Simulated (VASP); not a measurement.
Here is a VASP 6.6.1 calculation.

File INCAR:

```
SYSTEM = Cs3N
PREC = Accurate
ENCUT = 600
EDIFF = 1E-6
ISMEAR = 0
SIGMA = 0.15
LREAL = .FALSE.
LASPH = .TRUE.
NELM = 120
ALGO = Normal
ISIF = 2
LWAVE = .FALSE.
LCHARG = .TRUE.
GGA = PE
LELF = .TRUE.
LVHAR = .TRUE.
NBANDS = 24
GGA_COMPAT = .FALSE.
```

Contents of KPOINTS:

```
Automatic mesh
0
G
  3 3 3
  0 0 0
```

The input POSCAR:

```
Cs3N
1.0
    2.4867035513      1.4356989672      9.0743603385
   -2.4867035513      1.4356989672      9.0743603385
    0.0000000000     -2.8713979270      9.0743603397
Cs N
3 1
Direct
    0.2885329602      0.2885329602      0.2885329602
    0.7114670398      0.7114670398      0.7114670398
    0.5000000000      0.5000000000      0.5000000000
    0.0000000000      0.0000000000      0.0000000000
```

Potentials or basis: VASP PAW PBE potentials, release 64 (Cs_sv, N).

Command:

```bash
$ cat potpaw_PBE.64/Cs_sv/POTCAR potpaw_PBE.64/N/POTCAR > POTCAR
$ mpirun -np 1 vasp_std > vasp.out
```

Problem. What does it give for the pressure?

Solution. 0.2 GPa.

Problem. Estimate the largest force.

Solution. 0.038 eV/Å.

Stress tensor (GPa, compression positive):
```
-0.05  0.00  0.00
 0.00 -0.05  0.00
 0.00  0.00  0.73
```

Caveat: the k points lie up to 0.49 Å⁻¹ apart.

Timing: the PBE single point behind this (4 atoms in its input) took 7.2 min (wall time) on one MPI rank of Intel Xeon 8259CL. The host was shared with other jobs, which can slow a run.
